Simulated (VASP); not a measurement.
# KSi32 (a cell with a defect) in VASP: single point with PBE

Aim: the single point of KSi32 (a cell with a defect) with PBE.

Everything below comes from runs of VASP 6.6.1. Logs are shortened: lines on timing, memory, paths and dates and some standing lists are left out, and cuts for length are marked.

## (1) The cell of the first run

The cell holds a defect, 33 atoms: a = 9.474 Å, b = 9.474 Å, c = 9.474 Å, α = 109.47°, β = 109.47°, γ = 109.47°.

## (2) Single point, PBE

Input file INCAR:

```
PREC     = Accurate       # precision mode
ENCUT    = 400            # plane-wave cutoff, eV
EDIFF    = 1E-6           # SCF threshold, eV
ISMEAR   = -1             # smearing method
SIGMA    = 0.01           # smearing width, eV
LREAL    = Auto         
LASPH    = True           # aspherical terms in the spheres
NELM     = 120            # most SCF steps
ALGO     = Normal         # electronic algorithm
ISIF     = 2              # what is computed and relaxed
LWAVE    = False          # write WAVECAR
LCHARG   = False          # write CHGCAR
GGA      = PE             # functional
NBANDS   = 90             # bands
NELECT   = 136.0        
GGA_COMPAT= False
```

Input file KPOINTS:

```
Automatic mesh
0
Gamma
  1 1 1
  0.25 0.25 0.25
```

Input file POSCAR:

```
KSi32
1.0
   -5.4697269700      5.4697269700      5.4697269700
    5.4697269700     -5.4697269700      5.4697269700
    5.4697269700      5.4697269700     -5.4697269700
Si K
32 1
Direct
   -0.0020714014     -0.0005116343      0.2473168236
   -0.0004015740      0.2446490487     -0.0012620374
   -0.0001884006      0.4984869473      0.7449362687
   -0.0018831836      0.7470804343      0.4997045584
    0.2463240866     -0.0002679293     -0.0142721932
    0.2504614961      0.2519156820      0.7521329716
    0.2463536128      0.4856106191      0.4996934061
    0.2251514576      0.7187376119      0.2190660533
    0.5059568814     -0.0006061546      0.7804679326
    0.5057670182      0.2804829214      0.4997208298
    0.5008856045      0.5005338502      0.2459122745
    0.5004674849      0.7455904147      0.0006423538
    0.7520377201     -0.0003718650      0.4996881956
    0.7547192982      0.2534152998      0.2545489030
    0.7603294502      0.5137800324      0.0137414537
    0.7548897820      0.7544096849      0.7536297557
    0.0035599583     -0.0005239750      0.4997538296
   -0.0021359384      0.2458769894      0.2471094092
   -0.0165648122      0.4792906510     -0.0204686634
   -0.0019772468      0.7468380090      0.7460825782
    0.2369961987     -0.0005780910      0.2255051316
    0.2503543609      0.2524157070     -0.0012031679
    0.2503678899      0.4984291748      0.7522486081
    0.2373391775      0.7255100706      0.4997286912
    0.5036934229     -0.0004321971      0.0200073058
    0.5113466386      0.2736642081      0.7739794003
    0.5038853886      0.5200006354      0.4998079456
    0.4967562394      0.7448334300      0.2450991626
    0.7514139230     -0.0005637393      0.7542951454
    0.7513225107      0.2543555661      0.4996976110
    0.7515429970      0.5005326619      0.2533424443
    0.7512097994      0.7533482060      0.0006405256
    0.4439049725     -0.0000896754      0.4997901202
```

Potentials or basis: VASP PAW PBE potentials, release 64 (Si, K_sv).

Launch:

```sh
> cat potpaw_PBE.64/Si/POTCAR potpaw_PBE.64/K_sv/POTCAR > POTCAR
> mpirun -np 1 vasp_std > vasp.out
```

OUTCAR:

```text
PREC = Accurate
   ENCUT = 400
   EDIFF = 1E-6
   ISMEAR = -1
   LREAL = Auto
   LASPH = True
   NELM = 120
   ISIF = 2
   GGA = PE
   NELECT = 136.0

 ion  position               nearest neighbor table
   1  0.998  0.999  0.247-  18 2.34  32 2.34  21 2.34  17 2.37
   2  1.000  0.245  0.999-  29 2.33  19 2.34  22 2.35  18 2.35
   3  1.000  0.498  0.745-  30 2.33  19 2.34  23 2.35  20 2.35
   4  0.998  0.747  0.500-  20 2.34  31 2.34  24 2.34  17 2.37
   5  0.246  1.000  0.986-  21 2.30  20 2.34  22 2.34  25 2.35
   6  0.250  0.252  0.752-  23 2.34  22 2.34  26 2.34  17 2.37
   7  0.246  0.486  0.500-  24 2.30  18 2.34  23 2.34  27 2.35
   8  0.225  0.719  0.219-  19 2.28  28 2.42  33 2.53  24 2.60  21 2.60
   9  0.506  0.999  0.780-  25 2.28  29 2.42  33 2.53  24 2.60  26 2.60
  10  0.506  0.280  0.500-  27 2.27  30 2.42  33 2.52  26 2.60  21 2.60
  11  0.501  0.501  0.246-  28 2.33  27 2.34  31 2.35  22 2.36
  12  0.500  0.746  0.001-  28 2.33  25 2.34  32 2.35  23 2.35
  13  0.752  1.000  0.500-  17 2.38  29 2.41  28 2.41  30 2.42  33 2.92
  14  0.755  0.253  0.255-  30 2.33  25 2.34  18 2.35  31 2.36
  15  0.760  0.514  0.014-  26 2.30  31 2.34  32 2.34  19 2.35
  16  0.755  0.754  0.754-  29 2.33  27 2.34  20 2.35  32 2.36
  17  0.004  0.999  0.500-   4 2.37   1 2.37   6 2.37  13 2.38
  18  0.998  0.246  0.247-   1 2.34   7 2.34  14 2.35   2 2.35
  19  0.983  0.479  0.980-   8 2.28   2 2.34   3 2.34  15 2.35
  20  0.998  0.747  0.746-   4 2.34   5 2.34  16 2.35   3 2.35
  21  0.237  0.999  0.226-   5 2.30   1 2.34   8 2.60  10 2.60  33 2.68
  22  0.250  0.252  0.999-   6 2.34   5 2.34   2 2.35  11 2.36
  23  0.250  0.498  0.752-   6 2.34   7 2.34   3 2.35  12 2.35
  24  0.237  0.726  0.500-   7 2.30   4 2.34   8 2.60   9 2.60  33 2.68
  25  0.504  1.000  0.020-   9 2.28  12 2.34  14 2.34   5 2.35
  26  0.511  0.274  0.774-  15 2.30   6 2.34   9 2.60  10 2.60  33 2.68
  27  0.504  0.520  0.500-  10 2.27  11 2.34  16 2.34   7 2.35
  28  0.497  0.745  0.245-  12 2.33  11 2.33  13 2.41   8 2.42  33 3.10
  29  0.751  0.999  0.754-   2 2.33  16 2.33  13 2.41   9 2.42  33 3.10
  30  0.751  0.254  0.500-   3 2.33  14 2.33  13 2.42  10 2.42  33 3.10
  31  0.752  0.501  0.253-   4 2.34  15 2.34  11 2.35  14 2.36
  32  0.751  0.753  0.001-   1 2.34  15 2.34  12 2.35  16 2.36
  33  0.444  1.000  0.500-  10 2.52   9 2.53   8 2.53  26 2.68  21 2.68  24 2.68  13 2.92  30 3.10
                            29 3.10  28 3.10

  LATTYP: Found a body centered cubic cell.
 ALAT       =    10.9394539400

  Lattice vectors:

 A1 = (  -5.4697269700,   5.4697269700,   5.4697269700)
 A2 = (   5.4697269700,  -5.4697269700,   5.4697269700)
 A3 = (   5.4697269700,   5.4697269700,  -5.4697269700)

Analysis of symmetry for initial positions (statically):
=====================================================================
 Subroutine PRICEL returns:
 Original cell was already a primitive cell.

 Routine SETGRP: Setting up the symmetry group for a
 body centered cubic supercell.

 Subroutine GETGRP returns: Found  1 space group operations
 (whereof  1 operations were pure point group operations)
 out of a pool of 48 trial point group operations.

The static configuration has the point symmetry C_1 .

Analysis of symmetry for dynamics (positions and initial velocities):
=====================================================================
 Subroutine PRICEL returns:
 Original cell was already a primitive cell.

 Routine SETGRP: Setting up the symmetry group for a
 body centered cubic supercell.

 Subroutine GETGRP returns: Found  1 space group operations
 (whereof  1 operations were pure point group operations)
 out of a pool of 48 trial point group operations.

The dynamic configuration has the point symmetry C_1 .

 Subroutine INISYM returns: Found  1 space group operations
 (whereof  1 operations are pure point group operations),
 and found     1 'primitive' translations

----------------------------------------------------------------------------------------

                                     Primitive cell

  volume of cell :     654.5713

  direct lattice vectors                    reciprocal lattice vectors
    -5.469726970  5.469726970  5.469726970     0.000000000  0.091412241  0.091412241
     5.469726970 -5.469726970  5.469726970     0.091412241  0.000000000  0.091412241
     5.469726970  5.469726970 -5.469726970     0.091412241  0.091412241  0.000000000

  length of vectors
     9.473845016  9.473845016  9.473845016     0.129276431  0.129276431  0.129276431

  position of ions in fractional coordinates (direct lattice)
     0.997928599  0.999488366  0.247316824
     0.999598426  0.244649049  0.998737963
     0.999811599  0.498486947  0.744936269
     0.998116816  0.747080434  0.499704558
     0.246324087  0.999732071  0.985727807
     0.250461496  0.251915682  0.752132972
[... 25 lines left out ...]
     0.751209799  0.753348206  0.000640526
     0.443904973  0.999910325  0.499790120

  ion indices of the primitive-cell ions
   primitive index   ion index
                 1           1
                 2           2
                 3           3
                 4           4
                 5           5
                 6           6
[... 25 lines left out ...]
                32          32
                33          33

----------------------------------------------------------------------------------------

 KPOINTS: Automatic mesh

Automatic generation of k-mesh.
 Grid dimensions read from file:
 generate k-points for:    1    1    1

 Generating k-lattice:

  Cartesian coordinates                     Fractional coordinates (reciprocal lattice)
     0.000000000  0.091412241  0.091412241     1.000000000  0.000000000  0.000000000
     0.091412241  0.000000000  0.091412241     0.000000000  1.000000000  0.000000000
     0.091412241  0.091412241  0.000000000     0.000000000  0.000000000  1.000000000

  Length of vectors
     0.129276431  0.129276431  0.129276431

  Shift w.r.t. Gamma in fractional coordinates (k-lattice)
     0.250000000  0.250000000  0.250000000

 Subroutine IBZKPT returns following result:
 ===========================================

 Found      1 irreducible k-points:

 Following reciprocal coordinates:
            Coordinates               Weight
  0.250000  0.250000  0.250000      2.000000
   k-points           NKPTS =      1   k-points in BZ     NKDIM =      1   number of bands    NBANDS=     90
   number of dos      NEDOS =    301   number of ions     NIONS =     33
   total plane-waves  NPLWV = 262144
   dimension x,y,z NGX =    64 NGY =   64 NGZ =   64
   dimension x,y,z NGXF=   128 NGYF=  128 NGZF=  128
   ions per type =              32   1
   NGX,Y,Z   is equivalent  to a cutoff of  11.23, 11.23, 11.23 a.u.
   NGXF,Y,Z  is equivalent  to a cutoff of  22.46, 22.46, 22.46 a.u.
 SYSTEM =  unknown system
   PREC   = accura    normal or accurate (medium, high low for compatibility)
   ISTART =      0    job   : 0-new  1-cont  2-samecut
   ICHARG =      2    charge: 1-file 2-atom 10-const
   ISPIN  =      1    spin polarized calculation?
   LNONCOLLINEAR =      F non collinear calculations
   LSORBIT =      F    spin-orbit coupling
   LASPH  =      T    aspherical Exc in radial PAW
   ENCUT  =  400.0 eV  29.40 Ry    5.42 a.u.  15.45 15.45 15.45*2*pi/ulx,y,z
   NELM   =    120;   NELMIN=  2; NELMDL= -5     # of ELM steps
   EDIFF  = 0.1E-05   stopping-criterion for ELM
   LREAL  =      T    real-space projection
   EDIFFG = 0.1E-04   stopping-criterion for IOM
   NSW    =      0    number of steps for IOM
   IBRION =     -1    ionic relax: 0-MD 1-quasi-New 2-CG
   NFREE  =      0    steps in history (QN), initial steepest desc. (CG)
   ISIF   =      2    stress and relaxation
   ISYM   =      2    0-nonsym 1-usesym 2-fastsym
   POTIM  = 0.5000    time-step for ionic-motion
   TEBEG  =    0.0;   TEEND  =   0.0 temperature during run
   PSTRESS=    0.0 pullay stress
   NELECT =     136.0000    total number of electrons
   NUPDOWN=      -1.0000    fix difference up-down
   EMIN   =  10.00;   EMAX   =-10.00  energy-range for DOS
   EFERMI =   0.00;   METHOD = LEGACY
   ISMEAR =    -1;   SIGMA  =   0.01  broadening in eV -4-tet -1-fermi 0-gaus
   EFERMI_NEDOS =   21; number of points for ismear=-14 and -15
   IALGO  =     38    algorithm
   IMIX   =      4    mixing-type and parameters
     AMIX     =   0.40;   BMIX     =  1.00
     AMIX_MAG =   1.60;   BMIX_MAG =  1.00
  volume/ion in A,a.u.               =      19.84       133.86
  Fermi-wavevector in a.u.,A,eV,Ry     =   0.969621  1.832319 12.791728  0.940165
  Thomas-Fermi vector in A             =   2.099689
   LORBIT       =      0    0 simple, 1 ext, 2 COOP (PROOUT), +10 PAW based schemes
   GGA     = PE    functional components
   LHFCALC =     F    Hartree Fock is set to
   AEXX    =    0.0000 exact exchange contribution
   IVDW    =     0    specifies the selected vdW correction
   LEPSILON=     F    determine dielectric tensor
   LRPA    =     F    only Hartree local field effects (RPA)
 non-spin polarized calculation
  energy-cutoff  :      400.00
  volume of cell :      654.57
 maximum number of plane-waves:     11872
 NGX is ok and might be reduce to    64

 number of electron     136.0000002 magnetization

 Free energy of the ion-electron system (eV)
  ---------------------------------------------------
  ext. energy  EPLUGINS =         0.00000000
  ---------------------------------------------------
  free energy    TOTEN  =      -173.46084206 eV

  energy without entropy =     -173.46084206  energy(sigma->0) =     -173.46084206

 E-fermi :   5.4558     XC(G=0):  -9.4191

 val. band max:        5.1535870685   @ k =   0.2500   0.2500   0.2500
 cond. band min:       6.9501166544   @ k =   0.2500   0.2500   0.2500
 fundamental gap:      1.7965295859
 Fermi energy:         5.4557612554

 k-point     1 :       0.2500    0.2500    0.2500
  band No.  band energies     occupation
      1     -24.2307      2.00000
      2      -8.5522      2.00000
      3      -8.5491      2.00000
      4      -8.0418      2.00000
      5      -5.2564      2.00000
      6      -5.2532      2.00000
[... 72 lines left out ...]
     79       7.4261      0.00000
     80       7.5447      0.00000
 [bands above 80 left out]

------------------------ aborting loop because EDIFF is reached ----------------------------------------

  FORCE on cell =-STRESS in cart. coord.  units (eV):
  Direction    XX          YY          ZZ          XY          YZ          ZX
  --------------------------------------------------------------------------------------
  -------------------------------------------------------------------------------------
  Total        7.3543067      7.3452271      7.3579415      3.8823233     -3.9233165      3.9265289
  in kB       18.0009482     17.9787243     18.0098450      9.5026633     -9.6030014      9.6108644
  external PRESSURE =      17.9965058 kB  Pullay stress =       0.0000000 kB

 VOLUME and BASIS-vectors are now :
 -----------------------------------------------------------------------------
  energy-cutoff  :      400.00
  volume of cell :      654.57
      direct lattice vectors                 reciprocal lattice vectors
    -5.469726970  5.469726970  5.469726970     0.000000000  0.091412241  0.091412241
     5.469726970 -5.469726970  5.469726970     0.091412241  0.000000000  0.091412241
     5.469726970  5.469726970 -5.469726970     0.091412241  0.091412241  0.000000000

 POSITION                                       TOTAL-FORCE (eV/Angst)
 -----------------------------------------------------------------------------------
      1.36129      1.34422      9.57257         0.044095     -0.039001     -0.045524
      1.33346      9.59219      1.34287         0.011362      0.002584     -0.003976
      1.33249      6.81671      4.12069         0.013701     -0.010908      0.002112
      1.36015      4.10635      6.81250         0.045848     -0.045464     -0.038999
      9.51260      1.27073      1.42392         0.097993      0.073451     -0.101160
      4.12192      4.10601     -1.36610         0.043184     -0.045393     -0.047207
[... 25 lines left out ...]
      0.01520     -0.00819      8.22602        -0.010906     -0.001877     -0.032017
      5.77491     -0.30748      5.16356        -1.051517      1.043013      1.013326
 -----------------------------------------------------------------------------------
    total drift:                               -0.002582      0.002362      0.004363

  FREE ENERGIE OF THE ION-ELECTRON SYSTEM (eV)
  ---------------------------------------------------
  free  energy   TOTEN  =      -173.4608420642 eV

  energy  without entropy=     -173.4608420642  energy(sigma->0) =     -173.46084206
```

Wall time 2.1 min (1 thread of Intel Xeon 8481C, shared host); peak memory 0.53 GiB.

What came out:

| Quantity | Value |
| --- | --- |
| Free energy | -173.4608 eV |
| Largest force | 1.795 eV/Å |

Forces in eV/Å, atoms in the order of the input:
```
Si   0.044 -0.039 -0.046
Si   0.011  0.003 -0.004
Si   0.014 -0.011  0.002
Si   0.046 -0.045 -0.039
Si   0.098  0.073 -0.101
Si   0.043 -0.045 -0.047
Si   0.094 -0.093  0.072
Si   0.097 -0.106 -0.099
Si   0.109 -0.101 -0.104
Si   0.103 -0.103 -0.096
Si   0.000 -0.012 -0.013
Si  -0.003 -0.012 -0.002
Si  -0.050  0.049  0.049
Si   0.010 -0.016 -0.002
Si  -0.073 -0.096 -0.101
Si   0.013 -0.004 -0.016
Si   0.003 -0.003  0.001
Si   0.034 -0.011  0.004
Si   0.022 -0.040 -0.036
Si   0.038  0.003 -0.011
Si   0.161  0.053 -0.155
Si   0.002  0.010 -0.033
Si   0.010 -0.030  0.005
Si   0.167 -0.167  0.057
Si   0.038 -0.020 -0.036
Si  -0.051 -0.163 -0.157
Si   0.042 -0.042 -0.021
Si  -0.034 -0.042 -0.039
Si   0.040  0.038 -0.038
Si   0.037 -0.037  0.036
Si  -0.005 -0.034 -0.011
Si  -0.011 -0.002 -0.032
K   -1.052  1.043  1.013
```

Levels at points of the mesh, in eV from the Fermi level:
```csv
k point,band 64,band 65,band 66,band 67,band 68,band 69,band 70,band 71,band 72,band 73
"(0.25, 0.25, 0.25)",-0.42,-0.37,-0.35,-0.30,-0.30,1.49,1.50,1.64,1.71,1.71
```

Caveat: the k points lie up to 0.81 Å⁻¹ apart, too coarse for converged energies, forces and pressures; the cell carries a net charge on a neutralising background, which shifts energy and pressure; the cell is charged against a uniform background, so pressure and absolute levels hang on convention.
